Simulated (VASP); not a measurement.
# PtSe2 (P4_2/mnm) in VASP: a series of runs

The runs below take PtSe2 through single point, with r2SCAN.

All numbers are computed with VASP 6.6.1; they aren't measurements. Logs are shortened: lines on timing, memory, paths and dates and some standing lists are left out, and cuts for length are marked.

## Step 1: The cell of the first run

Symmetry: P4_2/mnm, No. 136, tetragonal system. The conventional cell has a = 5.803 Å, b = 5.803 Å, c = 4.021 Å, α = 90.00°, β = 90.00°, γ = 90.00°. Within 3.3 Å of Pt (site symmetry mmm) lie 6 Se at 2.54 to 2.55 Å. Within 3.3 Å of Se (site symmetry m2m) lie 3 Pt at 2.54 to 2.55 Å and 1 Se at 3.13 Å.

## Step 2: Single point, r2SCAN (22.57 Å³/atom)

POSCAR

```
PtSe2
1.0
    5.8033970367      0.0000000000      0.0000000000
    0.0000000000      5.8033970367      0.0000000000
    0.0000000000      0.0000000000      4.0207848357
Pt Se
2 4
Direct
    0.0000000000      0.0000000000      0.0000000000
    0.5000000000      0.5000000000      0.5000000000
    0.3092310864      0.3092310864      0.0000000000
    0.1907689136      0.8092310864      0.5000000000
    0.8092310864      0.1907689136      0.5000000000
    0.6907689136      0.6907689136      0.0000000000
```

INCAR.step1

```
ALGO = Normal ; EDIFF = 1E-4
ENCUT = 520 ; GGA = PE
ISMEAR = -1 ; LASPH = True
LCHARG = False ; LREAL = False
LWAVE = True ; NBANDS = 31
NELM = 60 ; PREC = Accurate
SIGMA = 0.02
```

INCAR.step2

```
ALGO = Normal ; EDIFF = 1E-7
ENCUT = 520 ; ISIF = 2
ISMEAR = -1 ; ISTART = 1
LASPH = True ; LCHARG = False
LMIXTAU = True ; LREAL = False
LWAVE = False ; METAGGA = R2SCAN
NBANDS = 31 ; NELM = 60
PREC = Accurate ; SIGMA = 0.02
```

KPOINTS

```
k-points
0
Gamma
  4 4 6
```

Potentials or basis: VASP PAW PBE potentials, release 64 (Pt, Se).

Started as:

```
cat potpaw_PBE.64/Pt/POTCAR potpaw_PBE.64/Se/POTCAR > POTCAR
cp INCAR.step1 INCAR
mpirun -np 1 vasp_std > vasp.out
cp INCAR.step2 INCAR
mpirun -np 1 vasp_std > vasp.out
```

OUTCAR:

```text
EDIFF = 1E-7
   ENCUT = 520
   ISIF = 2
   ISMEAR = -1
   ISTART = 1
   LASPH = True
   LREAL = False
   METAGGA = R2SCAN
   NELM = 60
   PREC = Accurate

 ion  position               nearest neighbor table
   1  0.000  0.000  0.000-   3 2.54   6 2.54   5 2.55   4 2.55   4 2.55   5 2.55
   2  0.500  0.500  0.500-   4 2.54   5 2.54   3 2.55   6 2.55   3 2.55   6 2.55
   3  0.309  0.309  0.000-   1 2.54   2 2.55   2 2.55
   4  0.191  0.809  0.500-   2 2.54   1 2.55   1 2.55
   5  0.809  0.191  0.500-   2 2.54   1 2.55   1 2.55
   6  0.691  0.691  0.000-   1 2.54   2 2.55   2 2.55

  LATTYP: Found a simple tetragonal cell.
 ALAT       =     5.8033970367
 C/A-ratio  =     0.6928329753

  Lattice vectors:

 A1 = (   5.8033970367,   0.0000000000,   0.0000000000)
 A2 = (   0.0000000000,   5.8033970367,   0.0000000000)
 A3 = (   0.0000000000,   0.0000000000,   4.0207848357)

Analysis of symmetry for initial positions (statically):
=====================================================================
 Subroutine PRICEL returns:
 Original cell was already a primitive cell.

 Routine SETGRP: Setting up the symmetry group for a
 simple tetragonal supercell.

 Subroutine GETGRP returns: Found 16 space group operations
 (whereof  8 operations were pure point group operations)
 out of a pool of 16 trial point group operations.

The static configuration has the point symmetry D_2h.
 The point group associated with its full space group is D_4h.

Analysis of symmetry for dynamics (positions and initial velocities):
=====================================================================
 Subroutine PRICEL returns:
 Original cell was already a primitive cell.

 Routine SETGRP: Setting up the symmetry group for a
 simple tetragonal supercell.

 Subroutine GETGRP returns: Found 16 space group operations
 (whereof  8 operations were pure point group operations)
 out of a pool of 16 trial point group operations.

The dynamic configuration has the point symmetry D_2h.
 The point group associated with its full space group is D_4h.

 Subroutine INISYM returns: Found 16 space group operations
 (whereof  8 operations are pure point group operations),
 and found     1 'primitive' translations

----------------------------------------------------------------------------------------

                                     Primitive cell

  volume of cell :     135.4177

  direct lattice vectors                    reciprocal lattice vectors
     5.803397037  0.000000000  0.000000000     0.172312870  0.000000000  0.000000000
     0.000000000  5.803397037  0.000000000     0.000000000  0.172312870  0.000000000
     0.000000000  0.000000000  4.020784836     0.000000000  0.000000000  0.248707663

  length of vectors
     5.803397037  5.803397037  4.020784836     0.172312870  0.172312870  0.248707663

  position of ions in fractional coordinates (direct lattice)
     0.000000000  0.000000000  0.000000000
     0.500000000  0.500000000  0.500000000
     0.309231086  0.309231086  0.000000000
     0.190768914  0.809231086  0.500000000
     0.809231086  0.190768914  0.500000000
     0.690768914  0.690768914  0.000000000

  ion indices of the primitive-cell ions
   primitive index   ion index
                 1           1
                 2           2
                 3           3
                 4           4
                 5           5
                 6           6

----------------------------------------------------------------------------------------

 KPOINTS: k-points

Automatic generation of k-mesh.
 Grid dimensions read from file:
 generate k-points for:    4    4    6

 Generating k-lattice:

  Cartesian coordinates                     Fractional coordinates (reciprocal lattice)
     0.043078218  0.000000000  0.000000000     0.250000000  0.000000000  0.000000000
     0.000000000  0.043078218  0.000000000     0.000000000  0.250000000  0.000000000
     0.000000000  0.000000000  0.041451277     0.000000000  0.000000000  0.166666667

  Length of vectors
     0.043078218  0.043078218  0.041451277

  Shift w.r.t. Gamma in fractional coordinates (k-lattice)
     0.000000000  0.000000000  0.000000000

 Subroutine IBZKPT returns following result:
 ===========================================

 Found     24 irreducible k-points:

 Following reciprocal coordinates:
            Coordinates               Weight
  0.000000  0.000000  0.000000      1.000000
  0.250000  0.000000  0.000000      4.000000
  0.500000  0.000000  0.000000      2.000000
  0.250000  0.250000  0.000000      4.000000
  0.500000  0.250000  0.000000      4.000000
  0.500000  0.500000  0.000000      1.000000
[... 16 lines left out ...]
  0.500000  0.250000  0.500000      4.000000
  0.500000  0.500000  0.500000      1.000000
   k-points           NKPTS =     24   k-points in BZ     NKDIM =     24   number of bands    NBANDS=     31
   number of dos      NEDOS =    301   number of ions     NIONS =      6
   total plane-waves  NPLWV =  69120
   dimension x,y,z NGX =    48 NGY =   48 NGZ =   30
   dimension x,y,z NGXF=    96 NGYF=   96 NGZF=   60
   ions per type =               2   4
   NGX,Y,Z   is equivalent  to a cutoff of  13.75, 13.75, 12.40 a.u.
   NGXF,Y,Z  is equivalent  to a cutoff of  27.50, 27.50, 24.81 a.u.
 SYSTEM =  unknown system
   PREC   = accura    normal or accurate (medium, high low for compatibility)
   ISTART =      1    job   : 0-new  1-cont  2-samecut
   ICHARG =      0    charge: 1-file 2-atom 10-const
   ISPIN  =      1    spin polarized calculation?
   LNONCOLLINEAR =      F non collinear calculations
   LSORBIT =      F    spin-orbit coupling
   LASPH  =      T    aspherical Exc in radial PAW
   ENCUT  =  520.0 eV  38.22 Ry    6.18 a.u.  10.79 10.79  7.48*2*pi/ulx,y,z
   NELM   =     60;   NELMIN=  2; NELMDL=  0     # of ELM steps
   EDIFF  = 0.1E-06   stopping-criterion for ELM
   LREAL  =      F    real-space projection
   EDIFFG = 0.1E-05   stopping-criterion for IOM
   NSW    =      0    number of steps for IOM
   IBRION =     -1    ionic relax: 0-MD 1-quasi-New 2-CG
   NFREE  =      0    steps in history (QN), initial steepest desc. (CG)
   ISIF   =      2    stress and relaxation
   ISYM   =      2    0-nonsym 1-usesym 2-fastsym
   POTIM  = 0.5000    time-step for ionic-motion
   TEBEG  =    0.0;   TEEND  =   0.0 temperature during run
   PSTRESS=    0.0 pullay stress
   NELECT =      44.0000    total number of electrons
   NUPDOWN=      -1.0000    fix difference up-down
   EMIN   =  10.00;   EMAX   =-10.00  energy-range for DOS
   EFERMI =   0.00;   METHOD = LEGACY
   ISMEAR =    -1;   SIGMA  =   0.02  broadening in eV -4-tet -1-fermi 0-gaus
   EFERMI_NEDOS =   21; number of points for ismear=-14 and -15
   IALGO  =     38    algorithm
   IMIX   =      4    mixing-type and parameters
     AMIX     =   0.40;   BMIX     =  1.00
     AMIX_MAG =   1.60;   BMIX_MAG =  1.00
  volume/ion in A,a.u.               =      22.57       152.31
  Fermi-wavevector in a.u.,A,eV,Ry     =   1.125470  2.126830 17.234265  1.266683
  Thomas-Fermi vector in A             =   2.262147
   LORBIT       =      0    0 simple, 1 ext, 2 COOP (PROOUT), +10 PAW based schemes
   METAGGA = R2SCAN    functional components
   LHFCALC =     F    Hartree Fock is set to
   AEXX    =    0.0000 exact exchange contribution
   IVDW    =     0    specifies the selected vdW correction
   LEPSILON=     F    determine dielectric tensor
   LRPA    =     F    only Hartree local field effects (RPA)
 non-spin polarized calculation
  energy-cutoff  :      520.00
  volume of cell :      135.42
 maximum number of plane-waves:      3668
 NGX is ok and might be reduce to    48

 number of electron      43.9999995 magnetization

 Free energy of the ion-electron system (eV)
  ---------------------------------------------------
  ext. energy  EPLUGINS =         0.00000000
  ---------------------------------------------------
  free energy    TOTEN  =      -160.75803718 eV

  energy without entropy =     -160.74056914  energy(sigma->0) =     -160.74930316

 E-fermi :   4.2922     XC(G=0): -10.6899

 val. band max:        4.2916467920   @ k =   0.5000   0.2500   0.1667
 cond. band min:       4.3023298369   @ k =   0.5000   0.2500   0.0000
 fundamental gap:      0.0106830449
 Fermi energy:         4.2922328546

 k-point     1 :       0.0000    0.0000    0.0000
  band No.  band energies     occupation
      1     -10.6941      2.00000
      2      -9.1160      2.00000
      3      -8.6117      2.00000
      4      -8.6117      2.00000
      5      -3.1246      2.00000
      6      -2.1385      2.00000
[... 23 lines left out ...]
     30       9.7791      0.00000
     31      11.1313      0.00000

 k-point     2 :       0.2500    0.0000    0.0000
  band No.  band energies     occupation
      1     -10.5073      2.00000
      2      -9.3873      2.00000
      3      -8.6623      2.00000
      4      -8.6289      2.00000
      5      -2.6040      2.00000
      6      -1.9375      2.00000
[... 23 lines left out ...]
     30      10.3406      0.00000
     31      11.9239      0.00000

 k-point     3 :       0.5000    0.0000    0.0000
  band No.  band energies     occupation
      1      -9.9998      2.00000
      2      -9.9998      2.00000
      3      -8.6621      2.00000
      4      -8.6621      2.00000
      5      -1.7780      2.00000
      6      -1.7780      2.00000
[... 23 lines left out ...]
     30      10.8947      0.00000
     31      12.8531      0.00000

 k-point     4 :       0.2500    0.2500    0.0000
  band No.  band energies     occupation
      1     -10.3529      2.00000
      2      -9.5407      2.00000
      3      -8.6914      2.00000
      4      -8.6775      2.00000
      5      -2.6174      2.00000
      6      -1.7159      2.00000
[... 635 lines left out ...]
     30      12.6207      0.00000
     31      13.2388      0.00000

 k-point    23 :       0.5000    0.2500    0.5000
  band No.  band energies     occupation
      1      -9.2396      2.00000
      2      -9.2396      2.00000
      3      -8.9252      2.00000
      4      -8.9252      2.00000
      5      -2.1782      2.00000
      6      -2.1782      2.00000
[... 23 lines left out ...]
     30      11.6351      0.00000
     31      13.5249      0.00000

 k-point    24 :       0.5000    0.5000    0.5000
  band No.  band energies     occupation
      1      -9.2803      2.00000
      2      -9.2803      2.00000
      3      -8.8560      2.00000
      4      -8.8560      2.00000
      5      -2.3302      2.00000
      6      -2.3302      2.00000
[... 23 lines left out ...]
     30      10.9748      0.00000
     31      13.0501      0.00000

------------------------ aborting loop because EDIFF is reached ----------------------------------------

  FORCE on cell =-STRESS in cart. coord.  units (eV):
  Direction    XX          YY          ZZ          XY          YZ          ZX
  --------------------------------------------------------------------------------------
  -------------------------------------------------------------------------------------
  Total       -2.2210787     -2.2210787     -3.1375826      0.0000000      0.0000000      0.0000000
  in kB      -26.2784133    -26.2784133    -37.1219129      0.0000000      0.0000000      0.0000000
  external PRESSURE =     -29.8929131 kB  Pullay stress =       0.0000000 kB

 VOLUME and BASIS-vectors are now :
 -----------------------------------------------------------------------------
  energy-cutoff  :      520.00
  volume of cell :      135.42
      direct lattice vectors                 reciprocal lattice vectors
     5.803397037  0.000000000  0.000000000     0.172312870  0.000000000  0.000000000
     0.000000000  5.803397037  0.000000000     0.000000000  0.172312870  0.000000000
     0.000000000  0.000000000  4.020784836     0.000000000  0.000000000  0.248707663

 POSITION                                       TOTAL-FORCE (eV/Angst)
 -----------------------------------------------------------------------------------
      0.00000      0.00000      0.00000         0.000000     -0.000000      0.000000
      2.90170      2.90170      2.01039         0.000000     -0.000000      0.000000
      1.79459      1.79459      0.00000         0.053263      0.053263      0.000000
      1.10711      4.69629      2.01039        -0.053263      0.053263      0.000000
      4.69629      1.10711      2.01039         0.053263     -0.053263      0.000000
      4.00881      4.00881      0.00000        -0.053263     -0.053263      0.000000
 -----------------------------------------------------------------------------------
    total drift:                                0.000000     -0.000000     -0.000000

  FREE ENERGIE OF THE ION-ELECTRON SYSTEM (eV)
  ---------------------------------------------------
  free  energy   TOTEN  =      -160.7580371827 eV

  energy  without entropy=     -160.7405691376  energy(sigma->0) =     -160.74930316
```

It took 6 min on 1 thread of Intel Xeon Platinum 8259CL at 2.50GHz (Skylake/Cascade Lake), shared host; peak memory 0.32 GiB.

Results:

```
Free energy            : -160.7580 eV
Pressure               : -3.0 GPa
Largest force          : 0.075 eV/Å
Band gap on the k mesh : zero (bands 22 and 23 overlap by 0.37 eV)
```

Forces in eV/Å, atoms in the order of the input:
```
Pt   0.000  0.000  0.000
Pt   0.000  0.000  0.000
Se   0.053  0.053  0.000
Se  -0.053  0.053  0.000
Se   0.053 -0.053  0.000
Se  -0.053 -0.053  0.000
```

Levels at points of the mesh, in eV from the Fermi level:
| k point | band 20 | band 21 | band 22 | band 23 | band 24 | band 25 |
| --- | --- | --- | --- | --- | --- | --- |
| (0.00, 0.00, 0.00) | -0.60 | 0.22 | 0.22 | 0.49 | 2.41 | 2.57 |
| (0.50, 0.00, 0.00) | -1.20 | -0.49 | -0.49 | 2.18 | 2.18 | 2.24 |
| (0.50, 0.50, 0.00) | -1.03 | -0.15 | -0.15 | 0.34 | 0.34 | 2.43 |
| (0.00, 0.00, 0.50) | -0.88 | -0.02 | -0.02 | 0.33 | 0.33 | 0.86 |
| (0.50, 0.00, 0.50) | -1.32 | -0.84 | -0.84 | -0.01 | -0.01 | 3.37 |
| (0.50, 0.50, 0.50) | -0.28 | -0.12 | -0.12 | 1.02 | 1.02 | 1.11 |

Caveat: the structure was generated, so it needn't be the stable form of PtSe2; the PAW data sets were made with another functional, which shifts forces and pressure a little; spin-orbit coupling is left out, which moves the levels of the heavy elements.

## Step 3: Single point, r2SCAN (23.23 Å³/atom)

This run uses another cell than the first one, of 23.23 Å³/atom.

POSCAR: that of step 2 with these lines changed.

```diff
@@ -2,5 +2,5 @@
 1.0
-    5.8033970367      0.0000000000      0.0000000000
-    0.0000000000      5.8033970367      0.0000000000
-    0.0000000000      0.0000000000      4.0207848357
+    5.8592023547      0.0000000000      0.0000000000
+    0.0000000000      5.8592023547      0.0000000000
+    0.0000000000      0.0000000000      4.0594486002
 Pt Se
```

INCAR.step1

```
PREC     = Accurate       # precision mode
ENCUT    = 520            # plane-wave cutoff, eV
ISMEAR   = -1             # smearing method
SIGMA    = 0.02           # smearing width, eV
LREAL    = F              # projectors in reciprocal space
LASPH    = T              # aspherical terms in the spheres
NELM     = 100            # most SCF steps
NBANDS   = 31             # bands
GGA      = PE             # functional
ALGO     = Normal         # electronic algorithm
EDIFF    = 1E-4           # SCF threshold, eV
LWAVE    = T              # write WAVECAR
LCHARG   = F              # write CHGCAR
```

INCAR.step2

```
PREC     = Accurate       # precision mode
ENCUT    = 520            # plane-wave cutoff, eV
EDIFF    = 1E-6           # SCF threshold, eV
ISMEAR   = -1             # smearing method
SIGMA    = 0.02           # smearing width, eV
LREAL    = F              # projectors in reciprocal space
LASPH    = T              # aspherical terms in the spheres
NELM     = 100            # most SCF steps
ALGO     = Normal         # electronic algorithm
ISIF     = 2              # what is computed and relaxed
LWAVE    = F              # write WAVECAR
LCHARG   = F              # write CHGCAR
METAGGA  = R2SCAN         # meta-GGA
LMIXTAU  = T            
NBANDS   = 31             # bands
ISTART   = 1
```

KPOINTS

```
regular mesh
0
Gamma
  4 4 6
```

Potentials or basis: VASP PAW PBE potentials, release 64 (Pt, Se).

Started as:

```
cat potpaw_PBE.64/Pt/POTCAR potpaw_PBE.64/Se/POTCAR > POTCAR
cp INCAR.step1 INCAR
mpirun -np 1 vasp_std > vasp.out
cp INCAR.step2 INCAR
mpirun -np 1 vasp_std > vasp.out
```

It took 4.7 min on 1 thread of Intel Xeon Platinum 8259CL at 2.50GHz (Skylake/Cascade Lake), shared host; peak memory 0.32 GiB.

Results (log left out):

```
Free energy            : -160.6530 eV
Pressure               : -5.5 GPa
Largest force          : 0.139 eV/Å
Band gap on the k mesh : zero (bands 22 and 23 overlap by 0.35 eV)
```

Forces on the atoms (eV/Å):
```
Pt   0.000  0.000  0.000
Pt   0.000  0.000  0.000
Se   0.098  0.098  0.000
Se  -0.098  0.098  0.000
Se   0.098 -0.098  0.000
Se  -0.098 -0.098  0.000
```

Stress tensor (GPa, compression positive):
```
-4.86  0.00  0.00
 0.00 -4.86  0.00
 0.00  0.00 -6.83
```

Levels at points of the mesh, in eV from the Fermi level:
| k point | band 18 | band 19 | band 20 | band 21 | band 22 | band 23 | band 24 | band 25 | band 26 | band 27 |
| --- | --- | --- | --- | --- | --- | --- | --- | --- | --- | --- |
| (0.00, 0.00, 0.00) | -1.53 | -0.87 | -0.57 | 0.21 | 0.21 | 0.48 | 2.30 | 2.47 | 2.47 | 3.56 |
| (0.50, 0.00, 0.00) | -1.58 | -1.15 | -1.15 | -0.46 | -0.46 | 2.08 | 2.08 | 2.17 | 2.17 | 5.26 |
| (0.50, 0.50, 0.00) | -2.10 | -0.99 | -0.99 | -0.21 | -0.21 | 0.33 | 0.33 | 2.35 | 2.35 | 5.57 |
| (0.00, 0.00, 0.50) | -2.35 | -0.83 | -0.83 | -0.02 | -0.02 | 0.31 | 0.31 | 0.81 | 0.81 | 5.06 |
| (0.50, 0.00, 0.50) | -2.93 | -1.32 | -1.32 | -0.79 | -0.79 | -0.01 | -0.01 | 3.24 | 3.24 | 6.64 |
| (0.50, 0.50, 0.50) | -2.16 | -0.26 | -0.26 | -0.11 | -0.11 | 0.96 | 0.96 | 1.06 | 1.06 | 4.61 |

Caveat: the cell stands under tension; the structure was generated, so it needn't be the stable form of PtSe2; the PAW data sets were made with another functional, which shifts forces and pressure a little; spin-orbit coupling is left out, which moves the levels of the heavy elements.
